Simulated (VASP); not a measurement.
Write the native input for VASP 6.6.1 that does the following.

```
Task                   : single point
Functional             : PBEsol
Potentials or basis    : VASP PAW PBE potentials, release 64 (Ti_sv, Al)
Cutoff                 : 550 eV
k mesh                 : 14 × 14 × 14
Occupations            : gaussian, width 0.15 eV
Spin                   : no spin polarisation
Dipole correction      : no
Second try             : timeout
Further INCAR settings : ALGO = Normal; EDIFF = 1e-06; NBANDS = 18
```

The structure of TiAl3 lies in POSCAR:

```
TiAl3
1.0
   -1.8630291000      1.8630291000      4.4762826053
    1.8630291000     -1.8630291000      4.4762826053
    1.8630291000      1.8630291000     -4.4762826053
Ti Al
1 3
Direct
    0.0000000000      0.0000000000      0.0000000000
    0.5000000000      0.5000000000      0.0000000000
    0.7500000000      0.2302628566      0.4802628566
    0.2500000000      0.7697371434      0.5197371434
```

This cell differs from its parent crystal: atoms displaced along a vibrational mode, the cell strained.

The input as run:

INCAR

```
PREC     = Accurate       # precision mode
ENCUT    = 550            # plane-wave cutoff, eV
EDIFF    = 1E-6           # SCF threshold, eV
ISMEAR   = 0              # smearing method
SIGMA    = 0.15           # smearing width, eV
LREAL    = F              # projectors in reciprocal space
LASPH    = T              # aspherical terms in the spheres
NELM     = 120            # most SCF steps
ALGO     = Normal         # electronic algorithm
ISIF     = 2              # what is computed and relaxed
LWAVE    = F              # write WAVECAR
LCHARG   = F              # write CHGCAR
GGA      = PS             # functional
NBANDS   = 18             # bands
GGA_COMPAT= F            
KPAR     = 8
```

KPOINTS

```
Automatic mesh
0
Gamma
  14 14 14
```

Potentials or basis: VASP PAW PBE potentials, release 64 (Ti_sv, Al).

Run with:

```console
$ cat potpaw_PBE.64/Ti_sv/POTCAR potpaw_PBE.64/Al/POTCAR > POTCAR
$ mpirun -np 8 vasp_std > vasp.out
```

It gave:

| Item | Value |
| --- | --- |
| Pressure | 1.5 GPa |
| Largest force | 1.049 eV/Å |
| Band gap on the k mesh | zero (an odd number of electrons rules out a gap without spin polarisation) |

Caveat: the cell differs from its parent crystal (atoms displaced along a vibrational mode, the cell strained); the stress differs along the axes, from -8 to 7 GPa; the PAW data sets were made with another functional, which shifts forces and pressure a little.

Run time: 100 s on 8 MPI ranks on Intel(R) Xeon(R) Platinum 8488C (Sapphire Rapids), with other jobs on the host, peak memory 0.92 GiB a rank.
